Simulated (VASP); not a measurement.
Runs of VASP 6.6.1 on LiF (rocksalt type). The structure is that of space group Fm-3m (No. 225), or close to it. The cells are those of the table. 

```csv
task,level,potentials or basis,cell,cutoff (eV),gap on the mesh (eV)
relaxation of cell and atoms,PBE,"VASP PAW PBE potentials, release 64 (Li_sv, F)","relaxed from a = 3.157 Å, angles 60.0°, 2 atoms",600,8.93
electric field gradients,LDA,"VASP PAW LDA potentials, release 64 (Li_sv, F)","a = 2.877 Å, angles 60.0°, 2 atoms",520,8.57
electric field gradients,r2SCAN,"VASP PAW PBE potentials, release 64 (Li_sv, F)","a = 2.877 Å, angles 60.0°, 2 atoms",520,(a)
electric field gradients,PBEsol,"VASP PAW PBE potentials, release 64 (Li_sv, F)","a = 2.877 Å, angles 60.0°, 2 atoms",520,8.66
single point,PBE,"VASP PAW PBE potentials, release 64 (Li_sv, F)","a = 2.877 Å, angles 60.0°, 2 atoms",520,8.83
single point,LDA,"VASP PAW LDA potentials, release 64 (Li_sv, F)","a = 2.877 Å, angles 60.0°, 2 atoms",520,8.57
```

Alike in all rows: no spin polarisation; k mesh 14 × 14 × 14; smearing fermi-dirac 0.03 eV.

Task: Estimate the missing entries.

Result: (a) 9.98.

A k mesh can miss the band edges.

Timing: 6 timed runs behind this (inputs of 2 atoms) took 9.7 to 61 s of wall time each (median 11 s), on one MPI rank of Intel Xeon Platinum 8488C (Sapphire Rapids). Among them: LDA single point, 9.7 s; PBE single point, 11 s; PBE cell relaxation, 61 s. This isn't a like-for-like benchmark. The hosts were shared, so the times are rough.
